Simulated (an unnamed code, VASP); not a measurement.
Ba2SeS: VASP beside the unnamed code

POSCAR

```
Ba2SeS
1.0
    2.3551737147      1.3597601781      7.6975167101
   -2.3551737147      1.3597601781      7.6975167101
    0.0000000000     -2.7195203563      7.6975167101
S Se Ba
1 1 2
Direct
    1.0000000000      0.0000000000      0.0000000000
    0.5000000000      0.5000000000      0.5000000000
    0.2526674855      0.2526674855      0.2526674855
    0.7473325145      0.7473325145      0.7473325145
```

Contents of INCAR.step1:

```
SYSTEM = Ba2SeS
PREC = Accurate
ENCUT = 520
ISMEAR = 0
SIGMA = 0.01
LREAL = .FALSE.
LASPH = .TRUE.
NELM = 80
NBANDS = 24
GGA = PE
ALGO = Normal
EDIFF = 1E-4
LWAVE = .TRUE.
LCHARG = .FALSE.
```

Contents of INCAR.step2:

```
SYSTEM = Ba2SeS
PREC = Accurate
ENCUT = 520
EDIFF = 1E-7
ISMEAR = 0
SIGMA = 0.01
LREAL = .FALSE.
LASPH = .TRUE.
NELM = 80
ALGO = Normal
ISIF = 2
LWAVE = .FALSE.
LCHARG = .FALSE.
METAGGA = R2SCAN
LMIXTAU = .TRUE.
NBANDS = 24
ISTART = 1
```

KPOINTS

```
Automatic mesh
0
G
  6 6 6
  0 0 0
```

Input for the unnamed code:

```yaml
crystal:
  lattice:
    - [2.3551737147, 1.3597601781, 7.6975167101]
    - [-2.3551737147, 1.3597601781, 7.6975167101]
    - [0.0, -2.7195203563, 7.6975167101]
  atoms:
    - { symbol: S, position: [1.0, 0.0, 0.0] }
    - { symbol: Se, position: [0.5, 0.5, 0.5] }
    - { symbol: Ba, position: [0.2526674855, 0.2526674855, 0.2526674855] }
    - { symbol: Ba, position: [0.7473325145, 0.7473325145, 0.7473325145] }
kpoints:
  mp_grid: { grid: [6, 6, 6] }
hamiltonian:
  xc: r2scan
scf:
  occupations: { method: fixed }
  n_extra_bands: 5
output:
  forces: true
  stress: true
  eigenvalues: true
```

Alike in both runs: task single point; functional r2SCAN; k mesh 6 × 6 × 6; no spin polarisation.

```csv
,VASP,unnamed code
version,VASP 6.6.1,unnamed code
potentials or method,"VASP PAW PBE potentials, release 64 (S, Se, Ba_sv)","plane waves, PAW"
plane-wave cutoff (eV),520,500
occupations,"gaussian, width 0.01 eV",fixed
valence electrons in the cell,32,42
```

|  | VASP | unnamed code | unnamed code less VASP |
| --- | --- | --- | --- |
| gap on the k mesh at the Fermi level (eV) | 2.44 | 2.51 | +0.071 |
| pressure (GPa) | -1.7 | -2.1 | -0.40 |
| rms of the force components (eV/Å) | 0.007 | 0.007 | -0.0004 |

VASP's potentials were made for PBE, not for r2SCAN. Atom by atom the forces differ by 0.000 eV/Å (rms over components). VASP's potentials hold 32 valence electrons a cell and the unnamed code's 42, so a difference there can come from the potentials and not from the codes.

Neither program's run includes spin-orbit coupling.

Time and hardware:

|  | VASP | unnamed code |
| --- | --- | --- |
| wall time | not given | 7.5 s |
| run on | 1 core | 2 threads |
| processor | Intel Xeon 6975P-C (Granite Rapids) | Arm Neoverse V2 |
| launch command | `mpirun -np 1 vasp_std > vasp.out` | `dft run input.yaml --threads 2 --pin off --max-ram 2764MiB --backend cpu --events-out ev --progress --plain --runs-dir out` |

Each time is that of a single run on a host shared with other jobs, which can slow it. A run may also have computed things that aren't shown. The unnamed code was a development build. These times show the scale of the cost.
